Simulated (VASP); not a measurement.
# Si2MoN4 in VASP: single point with PBE+D3(BJ)

Aim: the single point of Si2MoN4 with PBE+D3(BJ).

All numbers are computed with VASP 6.6.1; they aren't measurements. Logs are shortened: lines on timing, memory, paths and dates and some standing lists are left out, and cuts for length are marked.

## 1. The cell of the first run

The cell holds a slab with vacuum, 7 atoms: a = 2.881 Å, b = 2.881 Å, c = 28.604 Å, α = 90.00°, β = 90.00°, γ = 120.00°.

## 2. Single point, PBE+D3(BJ)

INCAR

```
PREC = Accurate
ENCUT = 520
EDIFF = 1E-6
ISMEAR = 0
SIGMA = 0.04
LREAL = False
LASPH = True
NELM = 120
ALGO = Normal
ISIF = 2
LWAVE = False
LCHARG = False
LDIPOL = True
IDIPOL = 3
DIPOL = 0.5 0.5 0.635
GGA = PE
IVDW = 12
NBANDS = 30
GGA_COMPAT = False
NELMDL = -8
```

KPOINTS

```
regular mesh
0
Gamma
  15 15 1
```

POSCAR

```
Si2MoN4
1.0
    2.8806986126      0.0000000290      0.0000000000
   -1.4403493314      2.4947581646      0.0000000000
    0.0000000000      0.0000000000     28.6041770196
N Si Mo
4 2 1
Direct
    0.3333333333      0.6666666667      0.5130990744
    0.6666666667      0.3333333333      0.5917203063
    0.6666666667      0.3333333333      0.6789076156
    0.3333333333      0.6666666667      0.7577622058
    0.6666666667      0.3333333333      0.5310970949
    0.6666666667      0.3333333333      0.7397069375
    1.0000000000      0.0000000000      0.6353346536
```

Potentials or basis: VASP PAW PBE potentials, release 64 (N, Si, Mo_sv).

Command:

```bash
$ cat potpaw_PBE.64/N/POTCAR potpaw_PBE.64/Si/POTCAR potpaw_PBE.64/Mo_sv/POTCAR > POTCAR
$ mpirun -np 1 vasp_std > vasp.out
```

OUTCAR:

```text
PREC = Accurate
   ENCUT = 520
   EDIFF = 1E-6
   ISMEAR = 0
   LREAL = False
   LASPH = True
   NELM = 120
   ISIF = 2
   GGA = PE
   IVDW = 12
   NELMDL = -8
 IVDW          = 12

 ion  position               nearest neighbor table
   1  0.333  0.667  0.513-   5 1.74   5 1.74   5 1.74
   2  0.667  0.333  0.592-   5 1.73   7 2.08   7 2.08   7 2.08
   3  0.667  0.333  0.679-   6 1.74   7 2.08   7 2.08   7 2.08
   4  0.333  0.667  0.758-   6 1.74   6 1.74   6 1.74
   5  0.667  0.333  0.531-   2 1.73   1 1.74   1 1.74   1 1.74
   6  0.667  0.333  0.740-   3 1.74   4 1.74   4 1.74   4 1.74
   7  0.000  0.000  0.635-   3 2.08   3 2.08   3 2.08   2 2.08   2 2.08   2 2.08

  LATTYP: Found a hexagonal cell.
 ALAT       =     2.8806986126
 C/A-ratio  =     9.9295972493

  Lattice vectors:

 A1 = (   2.8806986126,   0.0000000290,   0.0000000000)
 A2 = (  -1.4403493314,   2.4947581646,   0.0000000000)
 A3 = (   0.0000000000,   0.0000000000,  28.6041770196)

Analysis of symmetry for initial positions (statically):
=====================================================================
 Subroutine PRICEL returns:
 Original cell was already a primitive cell.

 Routine SETGRP: Setting up the symmetry group for a
 hexagonal supercell.

 Subroutine GETGRP returns: Found  6 space group operations
 (whereof  6 operations were pure point group operations)
 out of a pool of 24 trial point group operations.

The static configuration has the point symmetry C_3v.

Analysis of symmetry for dynamics (positions and initial velocities):
=====================================================================
 Subroutine PRICEL returns:
 Original cell was already a primitive cell.

 Routine SETGRP: Setting up the symmetry group for a
 hexagonal supercell.

 Subroutine GETGRP returns: Found  6 space group operations
 (whereof  6 operations were pure point group operations)
 out of a pool of 24 trial point group operations.

The dynamic configuration has the point symmetry C_3v.

 Subroutine INISYM returns: Found  6 space group operations
 (whereof  6 operations are pure point group operations),
 and found     1 'primitive' translations

----------------------------------------------------------------------------------------

                                     Primitive cell

  volume of cell :     205.5681

  direct lattice vectors                    reciprocal lattice vectors
     2.880698613  0.000000029  0.000000000     0.347138014  0.200420230  0.000000000
    -1.440349331  2.494758165  0.000000000    -0.000000004  0.400840454  0.000000000
     0.000000000  0.000000000 28.604177020     0.000000000  0.000000000  0.034959929

  length of vectors
     2.880698613  2.880698613 28.604177020     0.400840454  0.400840454  0.034959929

  position of ions in fractional coordinates (direct lattice)
     0.333333333  0.666666667  0.513099074
     0.666666667  0.333333333  0.591720306
     0.666666667  0.333333333  0.678907616
     0.333333333  0.666666667  0.757762206
     0.666666667  0.333333333  0.531097095
     0.666666667  0.333333333  0.739706938
     0.000000000  0.000000000  0.635334654

  ion indices of the primitive-cell ions
   primitive index   ion index
                 1           1
                 2           2
                 3           3
                 4           4
                 5           5
                 6           6
                 7           7

----------------------------------------------------------------------------------------

 KPOINTS: regular mesh

Automatic generation of k-mesh.
 Grid dimensions read from file:
 generate k-points for:   15   15    1

 Generating k-lattice:

  Cartesian coordinates                     Fractional coordinates (reciprocal lattice)
     0.023142534  0.013361349  0.000000000     0.066666667 -0.000000000  0.000000000
    -0.000000000  0.026722697  0.000000000     0.000000000  0.066666667  0.000000000
     0.000000000  0.000000000  0.034959929     0.000000000  0.000000000  1.000000000

  Length of vectors
     0.026722697  0.026722697  0.034959929

  Shift w.r.t. Gamma in fractional coordinates (k-lattice)
     0.000000000  0.000000000  0.000000000

 Subroutine IBZKPT returns following result:
 ===========================================

 Found     27 irreducible k-points:

 Following reciprocal coordinates:
            Coordinates               Weight
  0.000000  0.000000  0.000000      1.000000
  0.066667  0.000000  0.000000      6.000000
  0.133333  0.000000  0.000000      6.000000
  0.200000  0.000000  0.000000      6.000000
  0.266667  0.000000  0.000000      6.000000
  0.333333  0.000000  0.000000      6.000000
[... 16 lines left out ...]
  0.333333  0.200000  0.000000     12.000000
  0.400000  0.200000  0.000000      6.000000
 [... further k-points ...]
   k-points           NKPTS =     27   k-points in BZ     NKDIM =     27   number of bands    NBANDS=     30
   number of dos      NEDOS =    301   number of ions     NIONS =      7
   total plane-waves  NPLWV = 124416
   dimension x,y,z NGX =    24 NGY =   24 NGZ =  216
   dimension x,y,z NGXF=    48 NGYF=   48 NGZF=  432
   ions per type =               4   2   1
   NGX,Y,Z   is equivalent  to a cutoff of  13.85, 13.85, 12.55 a.u.
   NGXF,Y,Z  is equivalent  to a cutoff of  27.70, 27.70, 25.11 a.u.
 SYSTEM =  unknown system
   PREC   = accura    normal or accurate (medium, high low for compatibility)
   ISTART =      0    job   : 0-new  1-cont  2-samecut
   ICHARG =      2    charge: 1-file 2-atom 10-const
   ISPIN  =      1    spin polarized calculation?
   LNONCOLLINEAR =      F non collinear calculations
   LSORBIT =      F    spin-orbit coupling
   LASPH  =      T    aspherical Exc in radial PAW
   ENCUT  =  520.0 eV  38.22 Ry    6.18 a.u.   5.36  5.36 53.18*2*pi/ulx,y,z
   NELM   =    120;   NELMIN=  2; NELMDL= -8     # of ELM steps
   EDIFF  = 0.1E-05   stopping-criterion for ELM
   LREAL  =      F    real-space projection
[... 7 lines left out ...]
   TEBEG  =    0.0;   TEEND  =   0.0 temperature during run
   PSTRESS=    0.0 pullay stress
   NELECT =      42.0000    total number of electrons
   NUPDOWN=      -1.0000    fix difference up-down
   EMIN   =  10.00;   EMAX   =-10.00  energy-range for DOS
   EFERMI =   0.00;   METHOD = LEGACY
   ISMEAR =     0;   SIGMA  =   0.04  broadening in eV -4-tet -1-fermi 0-gaus
   EFERMI_NEDOS =   21; number of points for ismear=-14 and -15
   IALGO  =     38    algorithm
   IMIX   =      4    mixing-type and parameters
     AMIX     =   0.40;   BMIX     =  1.00
     AMIX_MAG =   1.60;   BMIX_MAG =  1.00
  volume/ion in A,a.u.               =      29.37       198.18
  Fermi-wavevector in a.u.,A,eV,Ry     =   0.964212  1.822097 12.649410  0.929705
  Thomas-Fermi vector in A             =   2.093824
   LORBIT       =      0    0 simple, 1 ext, 2 COOP (PROOUT), +10 PAW based schemes
   GGA     = PE    functional components
   LHFCALC =     F    Hartree Fock is set to
   AEXX    =    0.0000 exact exchange contribution
   IVDW    =    12    specifies the selected vdW correction
   LEPSILON=     F    determine dielectric tensor
   LRPA    =     F    only Hartree local field effects (RPA)
 non-spin polarized calculation
 Gauss-broadening in eV      SIGMA  =   0.04
  energy-cutoff  :      520.00
  volume of cell :      205.57
 maximum number of plane-waves:      5615
 NGX is ok and might be reduce to    24
   NGX = 11   NGY = 11   NGZ =107

 number of electron      41.9999995 magnetization

 dipolmoment           0.000000      0.000000     -0.000800 electrons x Angstroem

 Free energy of the ion-electron system (eV)
  ---------------------------------------------------
  ext. energy  EPLUGINS =         0.00000000
  ---------------------------------------------------
  free energy    TOTEN  =       -61.69665894 eV

  energy without entropy =      -61.69665894  energy(sigma->0) =      -61.69665894

 E-fermi :  -0.3153     XC(G=0):  -4.3984

 val. band max:       -0.5376327371   @ k =   0.0000   0.0000   0.0000
 cond. band min:       1.3546968185   @ k =   0.3333   0.3333   0.0000
 fundamental gap:      1.8923295556
 Fermi energy:        -0.3152975028

 k-point     1 :       0.0000    0.0000    0.0000
  band No.  band energies     occupation
      1     -61.8561      2.00000
      2     -35.9912      2.00000
      3     -35.5380      2.00000
      4     -35.5380      2.00000
      5     -19.3941      2.00000
      6     -19.2916      2.00000
[... 22 lines left out ...]
     29       4.8068      0.00000
     30       5.1105      0.00000

 k-point     2 :       0.0667    0.0000    0.0000
  band No.  band energies     occupation
      1     -61.8504      2.00000
      2     -35.9821      2.00000
      3     -35.5832      2.00000
      4     -35.5476      2.00000
      5     -19.3189      2.00000
      6     -19.2199      2.00000
[... 22 lines left out ...]
     29       4.9507      0.00000
     30       5.2277      0.00000

 k-point     3 :       0.1333    0.0000    0.0000
  band No.  band energies     occupation
      1     -61.8343      2.00000
      2     -35.9564      2.00000
      3     -35.7098      2.00000
      4     -35.5748      2.00000
      5     -19.0967      2.00000
      6     -19.0078      2.00000
[... 22 lines left out ...]
     29       5.2812      0.00000
     30       5.5454      0.00000

 k-point     4 :       0.2000    0.0000    0.0000
  band No.  band energies     occupation
      1     -61.8104      2.00000
      2     -35.9182      2.00000
      3     -35.8925      2.00000
      4     -35.6146      2.00000
      5     -18.7392      2.00000
      6     -18.6660      2.00000
[... 616 lines left out ...]
     29       6.9891      0.00000
     30       8.0367      0.00000

 k-point    23 :       0.3333    0.2000    0.0000
  band No.  band energies     occupation
      1     -61.7172      2.00000
      2     -36.3935      2.00000
      3     -35.9517      2.00000
      4     -35.7678      2.00000
      5     -16.6848      2.00000
      6     -16.6607      2.00000
[... 22 lines left out ...]
     29       7.3839      0.00000
     30       7.9447      0.00000

 k-point    24 :       0.4000    0.2000    0.0000
  band No.  band energies     occupation
      1     -61.7125      2.00000
      2     -36.4127      2.00000
      3     -35.9737      2.00000
      4     -35.7601      2.00000
      5     -16.5020      2.00000
      6     -16.4748      2.00000
[... 22 lines left out ...]
     29       7.5497      0.00000
     30       7.7889      0.00000

 [... further k-points ...]

------------------------ aborting loop because EDIFF is reached ----------------------------------------

 vacuum level on the upper side and lower side of the slab       (xc-potential included)        -0.148        -0.128

 Edisp (eV)   -1.86801

 E8    (eV) :    -0.7358

  FORCE on cell =-STRESS in cart. coord.  units (eV):
  Direction    XX          YY          ZZ          XY          YZ          ZX
  --------------------------------------------------------------------------------------
  -------------------------------------------------------------------------------------
  Total       1.50235     1.50235     0.26633     0.00000     0.00000     0.00000
  in kB      11.70915    11.70915     2.07578     0.00000     0.00000     0.00000
  external pressure =        8.50 kB  Pullay stress =        0.00 kB

 VOLUME and BASIS-vectors are now :
 -----------------------------------------------------------------------------
  energy-cutoff  :      520.00
  volume of cell :      205.57
      direct lattice vectors                 reciprocal lattice vectors
     2.880698613  0.000000029  0.000000000     0.347138014  0.200420230  0.000000000
    -1.440349331  2.494758165  0.000000000    -0.000000004  0.400840454  0.000000000
     0.000000000  0.000000000 28.604177020     0.000000000  0.000000000  0.034959929

 POSITION                                       TOTAL-FORCE (eV/Angst)
 -----------------------------------------------------------------------------------
     -0.00000      1.66317     14.67678         0.000000     -0.000000     -0.015841
      1.44035      0.83159     16.92567         0.000000     -0.000000      0.099736
      1.44035      0.83159     19.41959         0.000000      0.000000      0.052572
     -0.00000      1.66317     21.67516        -0.000000     -0.000000     -0.016191
      1.44035      0.83159     15.19160         0.000000     -0.000000     -0.118407
      1.44035      0.83159     21.15871         0.000000     -0.000000      0.016373
      0.00000      0.00000     18.17322        -0.000000     -0.000000     -0.018242
 -----------------------------------------------------------------------------------
    total drift:                                0.000000     -0.000000     -0.000128

  FREE ENERGIE OF THE ION-ELECTRON SYSTEM (eV)
  ---------------------------------------------------
  free  energy   TOTEN  =       -63.5646699500 eV

  energy  without entropy=      -63.5646699500  energy(sigma->0) =      -63.56466995

 vacuum level on the upper side and lower side of the slab         4.757         4.778
```

Run time: 5.9 min. Hardware: 1 thread of Intel Xeon 8481C, shared host; peak memory 0.43 GiB.

Results:

* Free energy: -63.5647 eV
* Largest force: 0.118 eV/Å
* Band gap on the k mesh: 1.89 eV (least direct gap 2.17 eV)
* Dispersion energy per atom: -0.267 eV

Forces in eV/Å, atoms in the order of the input:
```
N    0.000  0.000 -0.016
N    0.000  0.000  0.100
N    0.000  0.000  0.053
N    0.000  0.000 -0.016
Si   0.000  0.000 -0.118
Si   0.000  0.000  0.016
Mo   0.000  0.000 -0.018
```
